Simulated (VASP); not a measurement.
# BN (P6_3/mmc) in VASP: notebook

Runs on BN. Level: LDA. Tasks: single point, relaxation of cell and atoms.

Everything below comes from runs of VASP 6.6.1. Logs are shortened: lines on timing, memory, paths and dates and some standing lists are left out, and cuts for length are marked.

### 1 The cell of the first run

Symmetry: P6_3/mmc, No. 194, hexagonal system. The conventional cell has a = 2.488 Å, b = 2.488 Å, c = 6.495 Å, α = 90.00°, β = 90.00°, γ = 120.00°. B (site symmetry -6m2) has 3 N at 1.44 Å within 1.9 Å. Within 1.9 Å of N (site symmetry -6m2) lie 3 B at 1.44 Å.

### 2 Single point, LDA

INCAR reads:

```
SYSTEM = BN
ALGO = Normal
EDIFF = 1E-6
ENCUT = 600
GGA = CA
GGA_COMPAT = .False.
ISIF = 2
ISMEAR = 0
LASPH = .True.
LCHARG = .True.
LELF = .True.
LREAL = .False.
LVHAR = .True.
LWAVE = .False.
NBANDS = 16
NELM = 120
PREC = Accurate
SIGMA = 0.02
```

KPOINTS reads:

```
k-points
0
Gamma
  9 9 4
  0 0 0
```

POSCAR reads:

```
BN
1.0
    2.4883170488      0.0000000000      0.0000000000
   -1.2441585244      2.1549457769      0.0000000000
    0.0000000000      0.0000000000      6.4949128978
B N
2 2
Direct
    0.3333333333      0.6666666667      0.2500000000
    0.6666666667      0.3333333333      0.7500000000
    0.3333333333      0.6666666667      0.7500000000
    0.6666666667      0.3333333333      0.2500000000
```

Potentials or basis: VASP PAW LDA potentials, release 64 (B, N).

On the command line:

```
cat potpaw_LDA.64/B/POTCAR potpaw_LDA.64/N/POTCAR > POTCAR
mpirun -np 1 vasp_std > vasp.out
```

OUTCAR:

```text
SYSTEM = BN
   EDIFF = 1E-6
   ENCUT = 600
   GGA = CA
   ISIF = 2
   ISMEAR = 0
   LASPH = .True.
   LREAL = .False.
   NELM = 120
   PREC = Accurate

 ion  position               nearest neighbor table
   1  0.333  0.667  0.250-   4 1.44   4 1.44   4 1.44
   2  0.667  0.333  0.750-   3 1.44   3 1.44   3 1.44
   3  0.333  0.667  0.750-   2 1.44   2 1.44   2 1.44
   4  0.667  0.333  0.250-   1 1.44   1 1.44   1 1.44

  LATTYP: Found a hexagonal cell.
 ALAT       =     2.4883170488
 C/A-ratio  =     2.6101629215

  Lattice vectors:

 A1 = (   2.4883170488,   0.0000000000,   0.0000000000)
 A2 = (  -1.2441585244,   2.1549457769,   0.0000000000)
 A3 = (   0.0000000000,   0.0000000000,   6.4949128978)

Analysis of symmetry for initial positions (statically):
=====================================================================
 Subroutine PRICEL returns:
 Original cell was already a primitive cell.

 Routine SETGRP: Setting up the symmetry group for a
 hexagonal supercell.

 Subroutine GETGRP returns: Found 24 space group operations
 (whereof 12 operations were pure point group operations)
 out of a pool of 24 trial point group operations.

The static configuration has the point symmetry D_3d.
 The point group associated with its full space group is D_6h.

Analysis of symmetry for dynamics (positions and initial velocities):
=====================================================================
 Subroutine PRICEL returns:
 Original cell was already a primitive cell.

 Routine SETGRP: Setting up the symmetry group for a
 hexagonal supercell.

 Subroutine GETGRP returns: Found 24 space group operations
 (whereof 12 operations were pure point group operations)
 out of a pool of 24 trial point group operations.

The dynamic configuration has the point symmetry D_3d.
 The point group associated with its full space group is D_6h.

 Subroutine INISYM returns: Found 24 space group operations
 (whereof 12 operations are pure point group operations),
 and found     1 'primitive' translations

----------------------------------------------------------------------------------------

                                     Primitive cell

  volume of cell :      34.8269

  direct lattice vectors                    reciprocal lattice vectors
     2.488317049  0.000000000  0.000000000     0.401878049  0.232024400  0.000000000
    -1.244158524  2.154945777  0.000000000     0.000000000  0.464048799  0.000000000
     0.000000000  0.000000000  6.494912898     0.000000000  0.000000000  0.153966653

  length of vectors
     2.488317049  2.488317049  6.494912898     0.464048799  0.464048799  0.153966653

  position of ions in fractional coordinates (direct lattice)
     0.333333333  0.666666667  0.250000000
     0.666666667  0.333333333  0.750000000
     0.333333333  0.666666667  0.750000000
     0.666666667  0.333333333  0.250000000

  ion indices of the primitive-cell ions
   primitive index   ion index
                 1           1
                 2           2
                 3           3
                 4           4

----------------------------------------------------------------------------------------

 KPOINTS: k-points

Automatic generation of k-mesh.
 Grid dimensions read from file:
 generate k-points for:    9    9    4

 Generating k-lattice:

  Cartesian coordinates                     Fractional coordinates (reciprocal lattice)
     0.044653117  0.025780489  0.000000000     0.111111111 -0.000000000  0.000000000
     0.000000000  0.051560978  0.000000000     0.000000000  0.111111111  0.000000000
     0.000000000  0.000000000  0.038491663     0.000000000  0.000000000  0.250000000

  Length of vectors
     0.051560978  0.051560978  0.038491663

  Shift w.r.t. Gamma in fractional coordinates (k-lattice)
     0.000000000  0.000000000  0.000000000

 Subroutine IBZKPT returns following result:
 ===========================================

 Found     36 irreducible k-points:

 Following reciprocal coordinates:
            Coordinates               Weight
  0.000000  0.000000  0.000000      1.000000
  0.111111  0.000000  0.000000      6.000000
  0.222222  0.000000  0.000000      6.000000
  0.333333  0.000000  0.000000      6.000000
  0.444444  0.000000  0.000000      6.000000
  0.111111  0.111111  0.000000      6.000000
[... 16 lines left out ...]
  0.333333  0.222222  0.250000     24.000000
  0.333333  0.333333  0.250000      4.000000
 [... further k-points ...]
   k-points           NKPTS =     36   k-points in BZ     NKDIM =     36   number of bands    NBANDS=     16
   number of dos      NEDOS =    301   number of ions     NIONS =      4
   total plane-waves  NPLWV =  21600
   dimension x,y,z NGX =    20 NGY =   20 NGZ =   54
   dimension x,y,z NGXF=    40 NGYF=   40 NGZF=  108
   ions per type =               2   2
   NGX,Y,Z   is equivalent  to a cutoff of  13.36, 13.36, 13.82 a.u.
   NGXF,Y,Z  is equivalent  to a cutoff of  26.72, 26.72, 27.64 a.u.
 SYSTEM =  BN
   PREC   = accura    normal or accurate (medium, high low for compatibility)
   ISTART =      0    job   : 0-new  1-cont  2-samecut
   ICHARG =      2    charge: 1-file 2-atom 10-const
   ISPIN  =      1    spin polarized calculation?
   LNONCOLLINEAR =      F non collinear calculations
   LSORBIT =      F    spin-orbit coupling
   LASPH  =      T    aspherical Exc in radial PAW
   ENCUT  =  600.0 eV  44.10 Ry    6.64 a.u.   4.97  4.97 12.97*2*pi/ulx,y,z
   NELM   =    120;   NELMIN=  2; NELMDL= -5     # of ELM steps
   EDIFF  = 0.1E-05   stopping-criterion for ELM
   LREAL  =      F    real-space projection
   EDIFFG = 0.1E-04   stopping-criterion for IOM
   NSW    =      0    number of steps for IOM
   IBRION =     -1    ionic relax: 0-MD 1-quasi-New 2-CG
   NFREE  =      0    steps in history (QN), initial steepest desc. (CG)
   ISIF   =      2    stress and relaxation
   ISYM   =      2    0-nonsym 1-usesym 2-fastsym
   POTIM  = 0.5000    time-step for ionic-motion
   TEBEG  =    0.0;   TEEND  =   0.0 temperature during run
   PSTRESS=    0.0 pullay stress
   NELECT =      16.0000    total number of electrons
   NUPDOWN=      -1.0000    fix difference up-down
   EMIN   =  10.00;   EMAX   =-10.00  energy-range for DOS
   EFERMI =   0.00;   METHOD = LEGACY
   ISMEAR =     0;   SIGMA  =   0.02  broadening in eV -4-tet -1-fermi 0-gaus
   EFERMI_NEDOS =   21; number of points for ismear=-14 and -15
   IALGO  =     38    algorithm
   IMIX   =      4    mixing-type and parameters
     AMIX     =   0.40;   BMIX     =  1.00
     AMIX_MAG =   1.60;   BMIX_MAG =  1.00
  volume/ion in A,a.u.               =       8.71        58.76
  Fermi-wavevector in a.u.,A,eV,Ry     =   1.263212  2.387125 21.710890  1.595705
  Thomas-Fermi vector in A             =   2.396581
   LORBIT       =      0    0 simple, 1 ext, 2 COOP (PROOUT), +10 PAW based schemes
   GGA     = CA    functional components
   LHFCALC =     F    Hartree Fock is set to
   AEXX    =    0.0000 exact exchange contribution
   IVDW    =     0    specifies the selected vdW correction
   LEPSILON=     F    determine dielectric tensor
   LRPA    =     F    only Hartree local field effects (RPA)
 non-spin polarized calculation
 Gauss-broadening in eV      SIGMA  =   0.02
  energy-cutoff  :      600.00
  volume of cell :       34.83
 maximum number of plane-waves:      1191
 NGX is ok and might be reduce to    20

 number of electron      16.0000001 magnetization

 Free energy of the ion-electron system (eV)
  ---------------------------------------------------
  ext. energy  EPLUGINS =         0.00000000
  ---------------------------------------------------
  free energy    TOTEN  =       -38.58513082 eV

  energy without entropy =      -38.58513082  energy(sigma->0) =      -38.58513082

 E-fermi :   2.5645     XC(G=0): -10.6989

 val. band max:        2.4126094747   @ k =   0.3333   0.3333   0.5000
 cond. band min:       6.6244290057   @ k =   0.4444   0.1111   0.0000
 fundamental gap:      4.2118195311
 Fermi energy:         2.5645168076

 k-point     1 :       0.0000    0.0000    0.0000
  band No.  band energies     occupation
      1     -15.3127      2.00000
      2     -14.9437      2.00000
      3      -4.1129      2.00000
      4      -1.6691      2.00000
      5       1.0940      2.00000
      6       1.0940      2.00000
[... 8 lines left out ...]
     15      15.1787      0.00000
     16      15.5064      0.00000

 k-point     2 :       0.1111    0.0000    0.0000
  band No.  band energies     occupation
      1     -15.0675      2.00000
      2     -14.7086      2.00000
      3      -3.7737      2.00000
      4      -1.3679      2.00000
      5       0.1434      2.00000
      6       0.1864      2.00000
[... 8 lines left out ...]
     15      15.1842      0.00000
     16      15.9105      0.00000

 k-point     3 :       0.2222    0.0000    0.0000
  band No.  band energies     occupation
      1     -14.3555      2.00000
      2     -14.0281      2.00000
      3      -2.7786      2.00000
      4      -2.0545      2.00000
      5      -1.9855      2.00000
      6      -0.4999      2.00000
[... 8 lines left out ...]
     15      17.7136      0.00000
     16      17.8487      0.00000

 k-point     4 :       0.3333    0.0000    0.0000
  band No.  band energies     occupation
      1     -13.2798      2.00000
      2     -13.0138      2.00000
      3      -4.4821      2.00000
      4      -4.3792      2.00000
      5      -1.2265      2.00000
      6      -1.2118      2.00000
[... 8 lines left out ...]
     15      18.1614      0.00000
     16      21.0944      0.00000
[... 324 lines left out ...]
 k-point    22 :       0.2222    0.2222    0.2500
  band No.  band energies     occupation
      1     -12.6608      2.00000
      2     -12.4990      2.00000
      3      -4.6436      2.00000
      4      -4.6343      2.00000
      5      -2.8597      2.00000
      6      -2.8175      2.00000
[... 8 lines left out ...]
     15      16.9946      0.00000
     16      18.4825      0.00000

 k-point    23 :       0.3333    0.2222    0.2500
  band No.  band energies     occupation
      1     -11.7357      2.00000
      2     -11.6567      2.00000
      3      -5.8207      2.00000
      4      -5.7483      2.00000
      5      -3.7124      2.00000
      6      -3.6574      2.00000
[... 8 lines left out ...]
     15      18.0421      0.00000
     16      19.4490      0.00000

 k-point    24 :       0.3333    0.3333    0.2500
  band No.  band energies     occupation
      1     -11.3416      2.00000
      2     -11.3416      2.00000
      3      -5.7134      2.00000
      4      -5.5747      2.00000
      5      -4.6582      2.00000
      6      -4.6582      2.00000
[... 8 lines left out ...]
     15      19.6423      0.00000
     16      20.2771      0.00000

 [... further k-points ...]

------------------------ aborting loop because EDIFF is reached ----------------------------------------

  FORCE on cell =-STRESS in cart. coord.  units (eV):
  Direction    XX          YY          ZZ          XY          YZ          ZX
  --------------------------------------------------------------------------------------
  -------------------------------------------------------------------------------------
  Total        0.1840564      0.1840564     -0.0597453      0.0000000      0.0000000      0.0000000
  in kB        8.4673224      8.4673224     -2.7485187      0.0000000      0.0000000      0.0000000
  external PRESSURE =       4.7287087 kB  Pullay stress =       0.0000000 kB

 VOLUME and BASIS-vectors are now :
 -----------------------------------------------------------------------------
  energy-cutoff  :      600.00
  volume of cell :       34.83
      direct lattice vectors                 reciprocal lattice vectors
     2.488317049  0.000000000  0.000000000     0.401878049  0.232024400  0.000000000
    -1.244158524  2.154945777  0.000000000     0.000000000  0.464048799  0.000000000
     0.000000000  0.000000000  6.494912898     0.000000000  0.000000000  0.153966653

 POSITION                                       TOTAL-FORCE (eV/Angst)
 -----------------------------------------------------------------------------------
     -0.00000      1.43663      1.62373         0.000000      0.000000      0.000000
      1.24416      0.71832      4.87118        -0.000000      0.000000      0.000000
     -0.00000      1.43663      4.87118        -0.000000     -0.000000      0.000000
      1.24416      0.71832      1.62373        -0.000000      0.000000      0.000000
 -----------------------------------------------------------------------------------
    total drift:                               -0.000000      0.000000      0.000000

  FREE ENERGIE OF THE ION-ELECTRON SYSTEM (eV)
  ---------------------------------------------------
  free  energy   TOTEN  =       -38.5851308242 eV

  energy  without entropy=      -38.5851308242  energy(sigma->0) =      -38.58513082
```

Wall time 21 s (1 thread of Intel Xeon 8481C, shared host); peak memory 0.14 GiB.

What came out:

- Free energy: -38.5851 eV
- Pressure: 0.5 GPa
- Band gap on the k mesh: 4.21 eV (least direct gap 4.48 eV)

A k mesh can miss the band edges.

### 3 Relaxation of cell and atoms, LDA

This run uses another cell than the first one, of 8.76 Å³/atom.

INCAR reads:

```
SYSTEM = BN
PREC = Accurate
ENCUT = 600
EDIFF = 1E-7
ISMEAR = 0
SIGMA = 0.02
LREAL = .FALSE.
LASPH = .TRUE.
NELM = 120
ALGO = Normal
ISIF = 3
LWAVE = .FALSE.
LCHARG = .FALSE.
IBRION = 2
NSW = 100
EDIFFG = -0.002
GGA_COMPAT = .FALSE.
NELMIN = 4
```

KPOINTS reads:

```
regular mesh
0
G
  9 9 4
  0 0 0
```

POSCAR reads:

```
BN
1.0
    2.4888438408      0.0000000000      0.0000000000
   -1.2444219204      2.1554019922      0.0000000000
    0.0000000000      0.0000000000      6.5324334523
B N
2 2
Direct
    0.3333333333      0.6666666667      0.2500000000
    0.6666666667      0.3333333333      0.7500000000
    0.3333333333      0.6666666667      0.7500000000
    0.6666666667      0.3333333333      0.2500000000
```

Potentials or basis: VASP PAW LDA potentials, release 64 (B, N).

On the command line:

```
cat potpaw_LDA.64/B/POTCAR potpaw_LDA.64/N/POTCAR > POTCAR
mpirun -np 1 vasp_std > vasp.out
```

Wall time 65 s (1 thread of Intel Xeon 8481C, shared host); peak memory 0.14 GiB.

Results (log left out):

```yaml
Free_energy: -38.5859 eV
Relaxed_volume: 8.64 Å³/atom
Relaxed_cell: a = 2.490 Å, b = 2.490 Å, c = 6.437 Å, α = 90.00°, β = 90.00°, γ = 120.00°
Space_group_after_relaxing_to_0.1_Å: P6_3/mmc (No. 194)
Energy_gained_by_relaxing: 0.2 meV/atom
Ionic_steps: 10
Pressure_after_relaxing: 0.0 GPa
Band_gap_on_the_k_mesh: 4.20 eV (least direct gap 4.45 eV)
```

The path:
```
step  energy change (eV)  largest force (eV/Å)  pressure (GPa)  volume (Å³)
   1              0.0000                0.0000            0.26        35.04
   2              0.0001                0.0000           -0.90        35.11
   3             -0.0001                0.0000           -0.23        35.07
   4             -0.0002                0.0000           -0.21        35.03
   5             -0.0004                0.0000           -0.17        34.91
   6             -0.0007                0.0000           -0.08        34.66
   7             -0.0008                0.0000           -0.04        34.56
   8             -0.0008                0.0000           -0.05        34.57
   9             -0.0007                0.0000            0.35        34.54
  10             -0.0008                0.0000            0.00        34.57
```

Final structure:
```xyz
4
Lattice="2.4902 0.0000 0.0000 -1.2451 2.1566 0.0000 0.0000 0.0000 6.4367" Properties=species:S:1:pos:R:3 pbc="T T T"
B     0.0000    1.4377    1.6092
B     1.2451    0.7189    4.8275
N     0.0000    1.4377    4.8275
N     1.2451    0.7189    1.6092
```

Levels at points of the mesh, in eV from the valence-band top:
```
           k point  band 5  band 6  band 7  band 8  band 9  band 10  band 11  band 12
(0.00, 0.00, 0.00)   -1.32   -1.32   -1.27   -1.27    5.17    10.48    11.55    11.55
(0.00, 0.00, 0.50)   -1.30   -1.30   -1.30   -1.30    7.78     7.78    11.63    11.63
```
